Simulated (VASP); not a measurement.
# Bi (Fm-3m) in VASP: single point with PBE

Aim: the single point of Bi with PBE.

Program: VASP 6.6.1. These are calculated values, not measurements. Logs are shortened: lines on timing, memory, paths and dates and some standing lists are left out, and cuts for length are marked.

### 1 The cell of the first run

It takes space group Fm-3m (No. 225, cubic). The conventional cell has a = 5.026 Å, b = 5.026 Å, c = 5.026 Å, α = 90.00°, β = 90.00°, γ = 90.00°. Within 4.7 Å of Bi (site symmetry m-3m) lie 12 Bi at 3.55 Å.

This isn't the form of Bi at room conditions, which is rhombohedral.

### 2 Single point, PBE

INCAR reads:

```
SYSTEM = Bi
PREC     = Accurate       ! precision mode
ENCUT    = 500            ! plane-wave cutoff, eV
EDIFF    = 1E-6           ! SCF threshold, eV
ISMEAR   = -1             ! smearing method
SIGMA    = 0.1            ! smearing width, eV
LREAL    = .False.        ! projectors in reciprocal space
LASPH    = .True.         ! aspherical terms in the spheres
NELM     = 120            ! most SCF steps
ALGO     = Normal         ! electronic algorithm
ISIF     = 2              ! what is computed and relaxed
LWAVE    = .False.        ! write WAVECAR
LCHARG   = .True.         ! write CHGCAR
GGA      = PE             ! functional
LELF     = .True.         ! ELF
LVHAR    = .True.       
NBANDS   = 14             ! bands
GGA_COMPAT= .False.
```

KPOINTS reads:

```
Automatic mesh
0
Gamma
  15 15 15
  0 0 0
```

POSCAR reads:

```
Bi
1.0
    0.0000000000      2.5129804841      2.5129804841
    2.5129804841      0.0000000000      2.5129804841
    2.5129804841      2.5129804841      0.0000000000
Bi
1
Direct
    0.0000000000      0.0000000000      0.0000000000
```

Potentials or basis: VASP PAW PBE potentials, release 64 (Bi_d).

Command:

```console
> cat potpaw_PBE.64/Bi_d/POTCAR > POTCAR
> mpirun -np 1 vasp_std > vasp.out
```

OUTCAR:

```text
SYSTEM = Bi
   PREC = Accurate
   ENCUT = 500
   EDIFF = 1E-6
   ISMEAR = -1
   LREAL = .False.
   LASPH = .True.
   NELM = 120
   ISIF = 2
   GGA = PE

 ion  position               nearest neighbor table
   1  0.000  0.000  0.000-

  LATTYP: Found a face centered cubic cell.
 ALAT       =     5.0259609682

  Lattice vectors:

 A1 = (   0.0000000000,   2.5129804841,   2.5129804841)
 A2 = (   2.5129804841,   0.0000000000,   2.5129804841)
 A3 = (   2.5129804841,   2.5129804841,   0.0000000000)

Analysis of symmetry for initial positions (statically):
=====================================================================
 Subroutine PRICEL returns:
 Original cell was already a primitive cell.

 Routine SETGRP: Setting up the symmetry group for a
 face centered cubic supercell.

 Subroutine GETGRP returns: Found 48 space group operations
 (whereof 48 operations were pure point group operations)
 out of a pool of 48 trial point group operations.

The static configuration has the point symmetry O_h .

Analysis of symmetry for dynamics (positions and initial velocities):
=====================================================================
 Subroutine PRICEL returns:
 Original cell was already a primitive cell.

 Routine SETGRP: Setting up the symmetry group for a
 face centered cubic supercell.

 Subroutine GETGRP returns: Found 48 space group operations
 (whereof 48 operations were pure point group operations)
 out of a pool of 48 trial point group operations.

The dynamic configuration has the point symmetry O_h .

 Subroutine INISYM returns: Found 48 space group operations
 (whereof 48 operations are pure point group operations),
 and found     1 'primitive' translations

----------------------------------------------------------------------------------------

                                     Primitive cell

  volume of cell :      31.7393

  direct lattice vectors                    reciprocal lattice vectors
     0.000000000  2.512980484  2.512980484    -0.198966925  0.198966925  0.198966925
     2.512980484  0.000000000  2.512980484     0.198966925 -0.198966925  0.198966925
     2.512980484  2.512980484  0.000000000     0.198966925  0.198966925 -0.198966925

  length of vectors
     3.553891083  3.553891083  3.553891083     0.344620823  0.344620823  0.344620823

  position of ions in fractional coordinates (direct lattice)
     0.000000000  0.000000000  0.000000000

  ion indices of the primitive-cell ions
   primitive index   ion index
                 1           1

----------------------------------------------------------------------------------------

[... 76 lines left out ...]
   ISYM   =      2    0-nonsym 1-usesym 2-fastsym
   POTIM  = 0.5000    time-step for ionic-motion
   TEBEG  =    0.0;   TEEND  =   0.0 temperature during run
   PSTRESS=    0.0 pullay stress
   NELECT =      15.0000    total number of electrons
   NUPDOWN=      -1.0000    fix difference up-down
   EMIN   =  10.00;   EMAX   =-10.00  energy-range for DOS
   EFERMI =   0.00;   METHOD = LEGACY
   ISMEAR =    -1;   SIGMA  =   0.10  broadening in eV -4-tet -1-fermi 0-gaus
   EFERMI_NEDOS =   21; number of points for ismear=-14 and -15
   IALGO  =     38    algorithm
   IMIX   =      4    mixing-type and parameters
     AMIX     =   0.40;   BMIX     =  1.00
     AMIX_MAG =   1.60;   BMIX_MAG =  1.00
  volume/ion in A,a.u.               =      31.74       214.19
  Fermi-wavevector in a.u.,A,eV,Ry     =   1.275184  2.409748 22.124350  1.626094
  Thomas-Fermi vector in A             =   2.407910
   LORBIT       =      0    0 simple, 1 ext, 2 COOP (PROOUT), +10 PAW based schemes
   GGA     = PE    functional components
   LHFCALC =     F    Hartree Fock is set to
   AEXX    =    0.0000 exact exchange contribution
   IVDW    =     0    specifies the selected vdW correction
   LEPSILON=     F    determine dielectric tensor
   LRPA    =     F    only Hartree local field effects (RPA)
 non-spin polarized calculation
  energy-cutoff  :      500.00
  volume of cell :       31.74
 maximum number of plane-waves:       829
 NGX is ok and might be reduce to    28

 number of electron      15.0000001 magnetization

 Free energy of the ion-electron system (eV)
  ---------------------------------------------------
  ext. energy  EPLUGINS =         0.00000000
  ---------------------------------------------------
  free energy    TOTEN  =        -3.71643730 eV

  energy without entropy =       -3.69283113  energy(sigma->0) =       -3.70463421

 E-fermi :   7.7964     XC(G=0): -10.2030

 val. band max:        7.7882311183   @ k =  -0.4000   0.4000   0.2000
 cond. band min:       7.8081628272   @ k =   0.4667   0.4000   0.0000
 fundamental gap:      0.0199317089
 Fermi energy:         7.7963994610

 k-point     1 :       0.0000    0.0000    0.0000
  band No.  band energies     occupation
      1     -15.3337      2.00000
      2     -15.3337      2.00000
      3     -15.3337      2.00000
      4     -15.2684      2.00000
      5     -15.2684      2.00000
      6      -5.7149      2.00000
      7      12.5708      0.00000
      8      12.5708      0.00000
      9      12.5708      0.00000
     10      16.3753      0.00000
     11      16.8338      0.00000
     12      18.4596      0.00000
     13      18.4596      0.00000
     14      18.4596      0.00000
[... 377 lines left out ...]
      1     -15.3483      2.00000
      2     -15.3000      2.00000
      3     -15.2984      2.00000
      4     -15.2827      2.00000
      5     -15.2511      2.00000
      6      -5.0499      2.00000
      7       9.0657      0.00001
      8      10.9115      0.00000
      9      11.0954      0.00000
     10      15.2123      0.00000
     11      16.5301      0.00000
     12      19.4336      0.00000
     13      20.7731      0.00000
     14      21.0678      0.00000

 [... further k-points ...]
[... 5 lines left out ...]
  --------------------------------------------------------------------------------------
  -------------------------------------------------------------------------------------
  Total       -0.0093876     -0.0093876     -0.0093876      0.0000000      0.0000000      0.0000000
  in kB       -0.4738801     -0.4738801     -0.4738801      0.0000000      0.0000000      0.0000000
  external PRESSURE =      -0.4738801 kB  Pullay stress =       0.0000000 kB

 VOLUME and BASIS-vectors are now :
 -----------------------------------------------------------------------------
  energy-cutoff  :      500.00
  volume of cell :       31.74
      direct lattice vectors                 reciprocal lattice vectors
     0.000000000  2.512980484  2.512980484    -0.198966925  0.198966925  0.198966925
     2.512980484  0.000000000  2.512980484     0.198966925 -0.198966925  0.198966925
     2.512980484  2.512980484  0.000000000     0.198966925  0.198966925 -0.198966925

 POSITION                                       TOTAL-FORCE (eV/Angst)
 -----------------------------------------------------------------------------------
      0.00000      0.00000      0.00000         0.000000     -0.000000      0.000000
 -----------------------------------------------------------------------------------
    total drift:                               -0.000000     -0.000000     -0.000000

  FREE ENERGIE OF THE ION-ELECTRON SYSTEM (eV)
  ---------------------------------------------------
  free  energy   TOTEN  =        -3.7164372970 eV

  energy  without entropy=       -3.6928311259  energy(sigma->0) =       -3.70463421
```

OSZICAR:

```text
N       E                     dE             d eps       ncg     rms          rms(c)
DAV:   1     0.113958168507E+03    0.11396E+03   -0.75257E+03  3418   0.120E+03
DAV:   2     0.296809161873E+01   -0.11099E+03   -0.10727E+03  3618   0.333E+02
DAV:   3    -0.355846325120E+01   -0.65266E+01   -0.65019E+01  4164   0.791E+01
DAV:   4    -0.371387027314E+01   -0.15541E+00   -0.15537E+00  4292   0.131E+01
DAV:   5    -0.372038682586E+01   -0.65166E-02   -0.65163E-02  4764   0.238E+00    0.444E-01
DAV:   6    -0.371677617559E+01    0.36107E-02   -0.77761E-03  4498   0.119E+00    0.273E-01
DAV:   7    -0.371637637494E+01    0.39980E-03   -0.52142E-03  4386   0.959E-01    0.824E-02
DAV:   8    -0.371643642408E+01   -0.60049E-04   -0.53407E-04  4410   0.340E-01    0.108E-02
DAV:   9    -0.371643713945E+01   -0.71537E-06   -0.12444E-05  4840   0.478E-02    0.452E-03
DAV:  10    -0.371643729699E+01   -0.15754E-06   -0.13546E-06  3862   0.126E-02
   1 F= -.37164373E+01 E0= -.37046342E+01  d E =-.236062E-01
```

stdout:

```text
POSCAR found type information on POSCAR Bi
 POSCAR found :  1 types and       1 ions
 scaLAPACK will be used
 LDA part: xc-table for (Slater+PW92), standard interpolation
 POSCAR, INCAR and KPOINTS ok, starting setup
 FFT: planning ... GRIDC
 FFT: planning ... GRID_SOFT
 FFT: planning ... GRID
 WAVECAR not read
 entering main loop
```

Run time: 38 s. Hardware: 1 thread of Intel Xeon 8481C, shared host; peak memory 0.19 GiB.

What came out:

```yaml
Free_energy: -3.7164 eV
Pressure: 0.0 GPa
Band_gap_on_the_k_mesh: zero (an odd number of electrons rules out a gap without spin polarisation)
```

Caveat: spin-orbit coupling is left out, which moves the levels of the heavy elements.
